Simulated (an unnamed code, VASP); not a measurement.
# One calculation of MgI2, two programs

```
CELL_PARAMETERS angstrom
4.15370 0.00000 0.00000
-2.07685 3.59721 0.00000
0.00000 0.00000 18.00000
ATOMIC_POSITIONS crystal
Mg 0.00000 0.00000 0.50000
I 0.33333 0.66667 0.40760
I 0.66667 0.33333 0.59240
```

Change from the starting cell: species swapped into a sheet of the MgI2 type.

Alike in both runs: task single point; functional PBE; k mesh 6 × 6 × 1; occupations gaussian, width 0.1 eV; no spin polarisation.

|  | VASP | unnamed code |
| --- | --- | --- |
| version | VASP 6.6.1 | unnamed code |
| potentials or method | VASP PAW PBE potentials, release 64 (Mg, I) | scalar-relativistic, plane waves, PAW |
| plane-wave cutoff (eV) | 520 | 420 |
| valence electrons in the cell | 16 | 44 |

|  | VASP | unnamed code | unnamed code less VASP |
| --- | --- | --- | --- |
| gap on the k mesh at the Fermi level (eV) | 3.66 | 3.68 | +0.017 |
| least direct gap on the mesh (eV) | 4.09 | 4.10 | +0.015 |
| rms of the force components (eV/Å) | 0.062 | 0.066 | +0.0046 |

Atom by atom the forces differ by 0.005 eV/Å (rms over components). VASP's potentials hold 16 valence electrons a cell and the unnamed code's 44, so a difference there can come from the potentials and not from the codes. The unnamed code's warnings: slab cell height set.

Spin-orbit coupling is off throughout.

Cost of the runs:

|  | VASP | unnamed code |
| --- | --- | --- |
| wall time | not given | 5 s |
| run on | 1 core | 1 thread |
| processor | Intel Xeon Platinum 8488C (Sapphire Rapids) | Arm Neoverse V2 |
| launch command | `mpirun -np 1 vasp_std > vasp.out` | `dft run input.yaml --threads 1 --pin off --max-ram 2560MiB --backend cpu --events-out ev --progress --plain --runs-dir out` |

Each time is that of a single run on a shared host, so it is rough. A run may also have computed things that aren't shown. The unnamed code was a development build.
